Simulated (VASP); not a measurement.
Input of a VASP 6.6.1 run:

File INCAR:

```
ALGO = Normal
EDIFF = 1E-8
ENCUT = 520
GGA = PE
ISIF = 2
ISMEAR = -1
LASPH = T
LCHARG = F
LEFG = T
LREAL = F
LWAVE = F
NBANDS = 11
NELM = 60
PREC = Accurate
SIGMA = 0.03
```

KPOINTS

```
k-points
0
Gamma
  12 12 12
```

File POSCAR:

```
Hf
1.0
    2.9204338382      0.0292043384      0.0292043384
    0.0292043384      2.9204338382      0.0292043384
    0.0292043384      0.0292043384      2.9204338382
Hf
1
Direct
    0.0000000000      0.0000000000      0.0000000000
```

Potentials or basis: VASP PAW PBE potentials, release 64 (Hf_pv).

Launch:

```bash
$ cat potpaw_PBE.64/Hf_pv/POTCAR > POTCAR
$ mpirun -np 1 vasp_std > vasp.out
```

Estimate the pressure.

-0.4 GPa.

Predict the band gap on the k mesh.

zero (band 5 reaches 4.72 eV, above the bottom of band 6 at 2.38 eV).

Electric field gradients, principal values (V/Å²):
| atom | least | middle | greatest (by size) |
| --- | --- | --- | --- |
| 1 Hf | -5.763 | -5.763 | 11.525 |

Caveat: the cell differs from its parent crystal (equal xy, yz and zx shear strains of +2 %); without QUAD_EFG the Cq values of the log hold for a quadrupole moment of 1 mb, not for the nuclei; spin-orbit coupling is left out, which moves the levels of the heavy elements.

Time and hardware: the VASP run behind this needed 64 s on one MPI rank of Intel Xeon 8259CL. The host was shared with other jobs, which can slow a run.
